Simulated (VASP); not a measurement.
Set up this calculation in VASP 6.6.1, as the native input.

```yaml
Task: single point
Functional: PBEsol
Dispersion: D3(BJ)
Potentials_or_basis: VASP PAW PBE potentials, release 64 (Pt, Se)
Cutoff: 520 eV
k_mesh: 12 × 12 × 8
Occupations: gaussian, width 0.15 eV
Spin: no spin polarisation
Dipole_correction: no
Further_INCAR_settings: ALGO = Normal; EDIFF = 1e-07; NBANDS = 18
```

The structure of PtSe2 lies in POSCAR:

```
PtSe2
1.0
    3.4584497593      0.0000000000      0.0000000000
   -1.7292248796      3.4807981086      0.0000000000
    0.0000000000      0.0000000000      4.6296715343
Pt Se
1 2
Direct
    0.0000000000      0.0000000000      0.0000000000
    0.3333333333      0.6666666667      0.2721511594
    0.6666666667      0.3333333333      0.7278488406
```

This cell differs from its parent crystal: normal strain along x -0.0750, normal strain along y +0.0750.

One way to write it, as run:

INCAR

```
PREC = Accurate
ENCUT = 520
EDIFF = 1E-7
ISMEAR = 0
SIGMA = 0.15
LREAL = False
LASPH = True
NELM = 60
ALGO = Normal
ISIF = 2
LWAVE = False
LCHARG = False
GGA = PS
IVDW = 12
NBANDS = 18
```

KPOINTS

```
Automatic mesh
0
Gamma
  12 12 8
```

Potentials or basis: VASP PAW PBE potentials, release 64 (Pt, Se).

Run with:

```console
$ cat potpaw_PBE.64/Pt/POTCAR potpaw_PBE.64/Se/POTCAR > POTCAR
$ mpirun -np 1 vasp_std > vasp.out
```

Results of the run:

The pressure is 3.0 GPa. The largest force is 0.598 eV/Å. The band gap on the k mesh is zero (bands 11 and 12 overlap by 0.94 eV). The dispersion energy per atom is -0.467 eV.

Caveat: the cell differs from its parent crystal (normal strain along x -0.0750, normal strain along y +0.0750); the stress differs along the axes, from -8 to 15 GPa; the PAW data sets were made with another functional, which shifts forces and pressure a little; spin-orbit coupling is left out, which moves the levels of the heavy elements.

Run time: 100 s on 1 thread of Intel(R) Xeon(R) 6975P-C (Granite Rapids), with other jobs on the host, peak memory 0.44 GiB.
